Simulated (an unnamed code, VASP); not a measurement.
Si3N in VASP and in the unnamed code

Contents of INCAR:

```
SYSTEM = Si3N
PREC = Accurate ; ENCUT = 1000
EDIFF = 1E-6 ; ISMEAR = 0
SIGMA = 0.05 ; LREAL = .False.
LASPH = .True. ; NELM = 120
ALGO = Normal ; ISIF = 2
LWAVE = .False. ; LCHARG = .False.
LDIPOL = .True. ; IDIPOL = 3
DIPOL = 0.5 0.5 0.321 ; GGA = PE
IVDW = 12 ; NBANDS = 27
GGA_COMPAT = .False. ; NELMDL = -8
```

File KPOINTS:

```
regular mesh
0
Gamma
  7 5 1
  0 0 0
```

POSCAR

```
Si3N
1.0
    3.8333442755      0.0000000000      0.0000000000
    0.0000000000      5.4211674636      0.0000000000
    0.0000000000      0.0000000000     22.4877586337
Si N
6 2
Direct
    0.5000000000      0.0000000000      0.1778745523
    0.0000000000      0.2500000000      0.1778745523
    0.0000000000      0.5038839981      0.2608672216
    0.5000000000      0.7461160019      0.2608672216
    0.5000000000      0.0086033066      0.3418641564
    0.0000000000      0.2413966934      0.3418641564
    0.5000000000      0.5086033066      0.4797169344
    0.5000000000      0.5086033066      0.5286324363
```

Input for the unnamed code:

```yaml
crystal:
  lattice:
    - [3.8333442755, 0.0, 0.0]
    - [0.0, 5.4211674636, 0.0]
    - [0.0, 0.0, 22.4877586337]
  atoms:
    - { symbol: Si, position: [0.5, 0.0, 0.1778745523] }
    - { symbol: Si, position: [0.0, 0.25, 0.1778745523] }
    - { symbol: Si, position: [0.0, 0.5038839981, 0.2608672216] }
    - { symbol: Si, position: [0.5, 0.7461160019, 0.2608672216] }
    - { symbol: Si, position: [0.5, 0.0086033066, 0.3418641564] }
    - { symbol: Si, position: [0.0, 0.2413966934, 0.3418641564] }
    - { symbol: "N", position: [0.5, 0.5086033066, 0.4797169344] }
    - { symbol: "N", position: [0.5, 0.5086033066, 0.5286324363] }
basis:
  ecutwfc: 420
kpoints:
  mp_grid: { grid: [7, 5, 1] }
hamiltonian:
  xc: pbe
  pseudopotentials: { kind: paw, paw: { folder: soft_1 } }
  dispersion: d3bj
scf:
  occupations: { method: gaussian, width: 0.05 }
output:
  forces: true
  eigenvalues: true
efield:
  axis: 3
  dipole_correction: true
  ramp_width: 0.04
```

Alike in both runs: task single point; functional PBE; dispersion D3(BJ); k mesh 7 × 5 × 1; occupations gaussian, width 0.05 eV; no spin polarisation.

```csv
,VASP,unnamed code
version,VASP 6.6.1,unnamed code
potentials or method,"VASP PAW PBE potentials, release 64 (Si, N_h)","scalar-relativistic, plane waves, PAW"
plane-wave cutoff (eV),1000,420
valence electrons in the cell,34,34
```

VASP gave:

| Item | Value |
| --- | --- |
| gap on the k mesh at the Fermi level (eV) | none |
| rms of the force components (eV/Å) | 0.210 |

Problem. What did the unnamed code give for the same quantities?

Solution. gap on the k mesh at the Fermi level (eV): none; rms of the force components (eV/Å): 0.195.

Atom by atom the forces differ by 0.023 eV/Å (rms over components). A gap of «none» marks a metal or a gap that the smearing closes.

Run times:

|  | VASP | unnamed code |
| --- | --- | --- |
| wall time | not given | 13 s |
| run on | 1 core | 1 thread |
| processor | AMD EPYC 7R43 (Zen 3) | Arm Neoverse V2 |
| launch command | `mpirun -np 1 vasp_std > vasp.out` | `dft run input.yaml --threads 1 --pin off --max-ram 3072MiB --backend cpu --events-out ev --progress --plain --runs-dir out` |

Each time is that of a single run on a host shared with other jobs, which can slow it. A run may also have computed things that aren't shown. The unnamed code was a development build. These times show the scale of the cost.
